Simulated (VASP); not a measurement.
# Ca (P6_3/mmc) in VASP: notebook

Runs on Ca. Level: PBEsol. Tasks: single point.

Everything below comes from runs of VASP 6.6.1. Logs are shortened: lines on timing, memory, paths and dates and some standing lists are left out, and cuts for length are marked.

### Step 1. The cell of the first run

The structure is hexagonal, space group P6_3/mmc (No. 194). Conventional cell: a = 3.980 Å, b = 3.980 Å, c = 6.520 Å, α = 90.00°, β = 90.00°, γ = 120.00°. Within 5.2 Å of Ca (site symmetry -6m2) lie 12 Ca at 3.98 to 3.99 Å.

This isn't the form of Ca at room conditions, which is fcc.

### Step 2. Single point, PBEsol

INCAR reads:

```
PREC     = Accurate       # precision mode
ENCUT    = 520            # plane-wave cutoff, eV
EDIFF    = 1E-6           # SCF threshold, eV
ISMEAR   = 0              # smearing method
SIGMA    = 0.15           # smearing width, eV
LREAL    = False          # projectors in reciprocal space
LASPH    = True           # aspherical terms in the spheres
NELM     = 60             # most SCF steps
ALGO     = Fast           # electronic algorithm
ISIF     = 2              # what is computed and relaxed
LWAVE    = False          # write WAVECAR
LCHARG   = False          # write CHGCAR
GGA      = PS             # functional
NBANDS   = 17             # bands
```

KPOINTS reads:

```
Automatic mesh
0
Gamma
  12 12 8
```

POSCAR reads:

```
Ca
1.0
    3.9799995206      0.0000000000      0.0000000000
   -1.9899997603      3.4467806919      0.0000000000
    0.0000000000      0.0000000000      6.5200000000
Ca
2
Direct
    0.3333333333      0.6666666667      0.2500000000
    0.6666666667      0.3333333333      0.7500000000
```

Potentials or basis: VASP PAW PBE potentials, release 64 (Ca_sv).

Run with:

```bash
> cat potpaw_PBE.64/Ca_sv/POTCAR > POTCAR
> mpirun -np 1 vasp_std > vasp.out
```

OUTCAR:

```text
PREC = Accurate
   ENCUT = 520
   EDIFF = 1E-6
   ISMEAR = 0
   LREAL = False
   LASPH = True
   NELM = 60
   ISIF = 2
   GGA = PS

 ion  position               nearest neighbor table
   1  0.333  0.667  0.250-
   2  0.667  0.333  0.750-

  LATTYP: Found a hexagonal cell.
 ALAT       =     3.9799995206
 C/A-ratio  =     1.6381911521

  Lattice vectors:

 A1 = (   3.9799995206,   0.0000000000,   0.0000000000)
 A2 = (  -1.9899997603,   3.4467806919,   0.0000000000)
 A3 = (   0.0000000000,   0.0000000000,   6.5200000000)

Analysis of symmetry for initial positions (statically):
=====================================================================
 Subroutine PRICEL returns:
 Original cell was already a primitive cell.

 Routine SETGRP: Setting up the symmetry group for a
 hexagonal supercell.

 Subroutine GETGRP returns: Found 24 space group operations
 (whereof 12 operations were pure point group operations)
 out of a pool of 24 trial point group operations.

The static configuration has the point symmetry D_3d.
 The point group associated with its full space group is D_6h.

Analysis of symmetry for dynamics (positions and initial velocities):
=====================================================================
 Subroutine PRICEL returns:
 Original cell was already a primitive cell.

 Routine SETGRP: Setting up the symmetry group for a
 hexagonal supercell.

 Subroutine GETGRP returns: Found 24 space group operations
 (whereof 12 operations were pure point group operations)
 out of a pool of 24 trial point group operations.

The dynamic configuration has the point symmetry D_3d.
 The point group associated with its full space group is D_6h.

 Subroutine INISYM returns: Found 24 space group operations
 (whereof 12 operations are pure point group operations),
 and found     1 'primitive' translations

----------------------------------------------------------------------------------------

                                     Primitive cell

  volume of cell :      89.4426

  direct lattice vectors                    reciprocal lattice vectors
     3.979999521  0.000000000  0.000000000     0.251256312  0.145062899  0.000000000
    -1.989999760  3.446780692  0.000000000     0.000000000  0.290125798  0.000000000
     0.000000000  0.000000000  6.520000000     0.000000000  0.000000000  0.153374233

  length of vectors
     3.979999521  3.979999521  6.520000000     0.290125798  0.290125798  0.153374233

  position of ions in fractional coordinates (direct lattice)
     0.333333333  0.666666667  0.250000000
     0.666666667  0.333333333  0.750000000

  ion indices of the primitive-cell ions
   primitive index   ion index
                 1           1
                 2           2

----------------------------------------------------------------------------------------

 KPOINTS: Automatic mesh

Automatic generation of k-mesh.
 Grid dimensions read from file:
 generate k-points for:   12   12    8

 Generating k-lattice:

  Cartesian coordinates                     Fractional coordinates (reciprocal lattice)
     0.020938026  0.012088575  0.000000000     0.083333333 -0.000000000  0.000000000
     0.000000000  0.024177150  0.000000000     0.000000000  0.083333333  0.000000000
     0.000000000  0.000000000  0.019171779     0.000000000  0.000000000  0.125000000

  Length of vectors
     0.024177150  0.024177150  0.019171779

  Shift w.r.t. Gamma in fractional coordinates (k-lattice)
     0.000000000  0.000000000  0.000000000

 Subroutine IBZKPT returns following result:
 ===========================================

 Found     95 irreducible k-points:

 Following reciprocal coordinates:
            Coordinates               Weight
  0.000000  0.000000  0.000000      1.000000
  0.083333  0.000000  0.000000      6.000000
  0.166667  0.000000  0.000000      6.000000
  0.250000  0.000000  0.000000      6.000000
  0.333333  0.000000  0.000000      6.000000
  0.416667  0.000000  0.000000      6.000000
[... 16 lines left out ...]
  0.250000  0.000000  0.125000     12.000000
  0.333333  0.000000  0.125000     12.000000
 [... further k-points ...]
   k-points           NKPTS =     95   k-points in BZ     NKDIM =     95   number of bands    NBANDS=     17
   number of dos      NEDOS =    301   number of ions     NIONS =      2
   total plane-waves  NPLWV =  43200
   dimension x,y,z NGX =    30 NGY =   30 NGZ =   48
   dimension x,y,z NGXF=    60 NGYF=   60 NGZF=   96
   ions per type =               2
   NGX,Y,Z   is equivalent  to a cutoff of  12.53, 12.53, 12.24 a.u.
   NGXF,Y,Z  is equivalent  to a cutoff of  25.06, 25.06, 24.48 a.u.
 SYSTEM =  unknown system
   PREC   = accura    normal or accurate (medium, high low for compatibility)
   ISTART =      0    job   : 0-new  1-cont  2-samecut
   ICHARG =      2    charge: 1-file 2-atom 10-const
   ISPIN  =      1    spin polarized calculation?
   LNONCOLLINEAR =      F non collinear calculations
   LSORBIT =      F    spin-orbit coupling
   LASPH  =      T    aspherical Exc in radial PAW
   ENCUT  =  520.0 eV  38.22 Ry    6.18 a.u.   7.40  7.40 12.12*2*pi/ulx,y,z
   NELM   =     60;   NELMIN=  2; NELMDL= -5     # of ELM steps
   EDIFF  = 0.1E-05   stopping-criterion for ELM
   LREAL  =      F    real-space projection
   EDIFFG = 0.1E-04   stopping-criterion for IOM
   NSW    =      0    number of steps for IOM
   IBRION =     -1    ionic relax: 0-MD 1-quasi-New 2-CG
   NFREE  =      0    steps in history (QN), initial steepest desc. (CG)
   ISIF   =      2    stress and relaxation
   ISYM   =      2    0-nonsym 1-usesym 2-fastsym
   POTIM  = 0.5000    time-step for ionic-motion
   TEBEG  =    0.0;   TEEND  =   0.0 temperature during run
   PSTRESS=    0.0 pullay stress
   NELECT =      20.0000    total number of electrons
   NUPDOWN=      -1.0000    fix difference up-down
   EMIN   =  10.00;   EMAX   =-10.00  energy-range for DOS
   EFERMI =   0.00;   METHOD = LEGACY
   ISMEAR =     0;   SIGMA  =   0.15  broadening in eV -4-tet -1-fermi 0-gaus
   EFERMI_NEDOS =   21; number of points for ismear=-14 and -15
   IALGO  =     68    algorithm
   IMIX   =      4    mixing-type and parameters
     AMIX     =   0.40;   BMIX     =  1.00
     AMIX_MAG =   1.60;   BMIX_MAG =  1.00
  volume/ion in A,a.u.               =      44.72       301.79
  Fermi-wavevector in a.u.,A,eV,Ry     =   0.993658  1.877741 13.433785  0.987355
  Thomas-Fermi vector in A             =   2.125555
   LORBIT       =      0    0 simple, 1 ext, 2 COOP (PROOUT), +10 PAW based schemes
   GGA     = PS    functional components
   LHFCALC =     F    Hartree Fock is set to
   AEXX    =    0.0000 exact exchange contribution
   IVDW    =     0    specifies the selected vdW correction
   LEPSILON=     F    determine dielectric tensor
   LRPA    =     F    only Hartree local field effects (RPA)
 non-spin polarized calculation
 RMM-DIIS sequential band-by-band and
 Gauss-broadening in eV      SIGMA  =   0.15
  energy-cutoff  :      520.00
  volume of cell :       89.44
 maximum number of plane-waves:      2442
 NGX is ok and might be reduce to    30

 number of electron      20.0000006 magnetization

 Free energy of the ion-electron system (eV)
  ---------------------------------------------------
  ext. energy  EPLUGINS =         0.00000000
  ---------------------------------------------------
  free energy    TOTEN  =        -4.23711695 eV

  energy without entropy =       -4.20942046  energy(sigma->0) =       -4.22326871

 E-fermi :   1.7186     XC(G=0):  -7.6278

 val. band max:        1.7155962282   @ k =   0.3333   0.3333   0.3750
 cond. band min:       1.7298205584   @ k =   0.2500   0.0833   0.0000
 fundamental gap:      0.0142243301
 Fermi energy:         1.7186039445

 k-point     1 :       0.0000    0.0000    0.0000
  band No.  band energies     occupation
      1     -40.2984      2.00000
      2     -40.2880      2.00000
      3     -21.4051      2.00000
      4     -21.3142      2.00000
      5     -21.3142      2.00000
      6     -21.2986      2.00000
[... 9 lines left out ...]
     16       4.1994      0.00000
     17       4.5730      0.00000

 k-point     2 :       0.0833    0.0000    0.0000
  band No.  band energies     occupation
      1     -40.2977      2.00000
      2     -40.2877      2.00000
      3     -21.4025      2.00000
      4     -21.3200      2.00000
      5     -21.3160      2.00000
      6     -21.3046      2.00000
[... 9 lines left out ...]
     16       4.2713      0.00000
     17       4.4925      0.00000

 k-point     3 :       0.1667    0.0000    0.0000
  band No.  band energies     occupation
      1     -40.2960      2.00000
      2     -40.2868      2.00000
      3     -21.3954      2.00000
      4     -21.3359      2.00000
      5     -21.3210      2.00000
      6     -21.3208      2.00000
[... 9 lines left out ...]
     16       4.2572      0.00000
     17       4.3939      0.00000

 k-point     4 :       0.2500    0.0000    0.0000
  band No.  band energies     occupation
      1     -40.2935      2.00000
      2     -40.2858      2.00000
      3     -21.3848      2.00000
      4     -21.3577      2.00000
      5     -21.3426      2.00000
      6     -21.3275      2.00000
[... 9 lines left out ...]
     16       4.5034      0.00000
     17       4.6635      0.00000
[... 343 lines left out ...]
      1     -40.2956      2.00000
      2     -40.2872      2.00000
      3     -21.3923      2.00000
      4     -21.3347      2.00000
      5     -21.3229      2.00000
      6     -21.3203      2.00000
[... 9 lines left out ...]
     16       4.3510      0.00000
     17       4.4767      0.00000

 k-point    23 :       0.2500    0.0000    0.1250
  band No.  band energies     occupation
      1     -40.2932      2.00000
      2     -40.2860      2.00000
      3     -21.3841      2.00000
      4     -21.3549      2.00000
      5     -21.3445      2.00000
      6     -21.3268      2.00000
[... 9 lines left out ...]
     16       4.5609      0.00000
     17       4.6616      0.00000

 k-point    24 :       0.3333    0.0000    0.1250
  band No.  band energies     occupation
      1     -40.2906      2.00000
      2     -40.2851      2.00000
      3     -21.3853      2.00000
      4     -21.3681      2.00000
      5     -21.3619      2.00000
      6     -21.3331      2.00000
[... 9 lines left out ...]
     16       4.8428      0.00000
     17       4.9530      0.00000

 [... further k-points ...]

------------------------ aborting loop because EDIFF is reached ----------------------------------------

  FORCE on cell =-STRESS in cart. coord.  units (eV):
  Direction    XX          YY          ZZ          XY          YZ          ZX
  --------------------------------------------------------------------------------------
  -------------------------------------------------------------------------------------
  Total       -0.8013117     -0.8013117     -0.7831091      0.0000000      0.0000000      0.0000000
  in kB      -14.3538305    -14.3538305    -14.0277679      0.0000000      0.0000000      0.0000000
  external PRESSURE =     -14.2451430 kB  Pullay stress =       0.0000000 kB

 VOLUME and BASIS-vectors are now :
 -----------------------------------------------------------------------------
  energy-cutoff  :      520.00
  volume of cell :       89.44
      direct lattice vectors                 reciprocal lattice vectors
     3.979999521  0.000000000  0.000000000     0.251256312  0.145062899  0.000000000
    -1.989999760  3.446780692  0.000000000     0.000000000  0.290125798  0.000000000
     0.000000000  0.000000000  6.520000000     0.000000000  0.000000000  0.153374233

 POSITION                                       TOTAL-FORCE (eV/Angst)
 -----------------------------------------------------------------------------------
     -0.00000      2.29785      1.63000        -0.000000      0.000000      0.000000
      1.99000      1.14893      4.89000         0.000000     -0.000000      0.000000
 -----------------------------------------------------------------------------------
    total drift:                               -0.000000      0.000000     -0.000000

  FREE ENERGIE OF THE ION-ELECTRON SYSTEM (eV)
  ---------------------------------------------------
  free  energy   TOTEN  =        -4.2371169526 eV

  energy  without entropy=       -4.2094204589  energy(sigma->0) =       -4.22326871
```

It took 3.1 min on 1 thread of Intel Xeon 8481C, shared host; peak memory 0.28 GiB.

Results:

```
Free energy            : -4.2371 eV
Pressure               : -1.4 GPa
Band gap on the k mesh : zero (bands 10 and 11 overlap by 0.52 eV)
```

Caveat: the PAW data sets were made with another functional, which shifts forces and pressure a little.

### Step 3. Single point, PBEsol

INCAR reads:

```
SYSTEM = Ca
ALGO = Fast ; EDIFF = 1E-6
ENCUT = 520 ; GGA = PS
ISIF = 2 ; ISMEAR = 0
LASPH = .TRUE. ; LCHARG = .FALSE.
LREAL = .FALSE. ; LWAVE = .FALSE.
NBANDS = 17 ; NELM = 60
PREC = Accurate ; SIGMA = 0.15
```

KPOINTS reads:

```
k-points
0
G
  18 18 8
  0 0 0
```

POSCAR is that of step 2.

Potentials or basis: VASP PAW PBE potentials, release 64 (Ca_sv).

Run with:

```bash
> cat potpaw_PBE.64/Ca_sv/POTCAR > POTCAR
> mpirun -np 1 vasp_std > vasp.out
```

It took 6.3 min on 1 thread of Intel Xeon 8481C, shared host; peak memory 0.37 GiB.

Results (log left out):

- Free energy: -4.2377 eV
- Pressure: -1.4 GPa
- Band gap on the k mesh: zero (bands 10 and 11 overlap by 0.45 eV)

Levels at points of the mesh, in eV from the Fermi level:
| k point | band 6 | band 7 | band 8 | band 9 | band 10 | band 11 | band 12 | band 13 | band 14 | band 15 |
| --- | --- | --- | --- | --- | --- | --- | --- | --- | --- | --- |
| (0.00, 0.00, 0.00) | -23.02 | -23.02 | -23.02 | -3.98 | -1.05 | -0.26 | 2.17 | 2.19 | 2.19 | 2.48 |
| (0.50, 0.00, 0.00) | -23.06 | -23.04 | -23.04 | -1.14 | -0.72 | 0.23 | 0.37 | 1.29 | 1.81 | 2.11 |
| (0.00, 0.00, 0.50) | -23.03 | -23.03 | -23.03 | -3.01 | -3.01 | 1.33 | 1.33 | 2.18 | 2.18 | 2.18 |
| (0.50, 0.00, 0.50) | -23.05 | -23.05 | -23.05 | -0.69 | -0.69 | 0.04 | 0.04 | 1.40 | 1.40 | 2.73 |

Caveat: the PAW data sets were made with another functional, which shifts forces and pressure a little.

The gap in the log of VASP goes by the Fermi energy; the results here count the filled bands.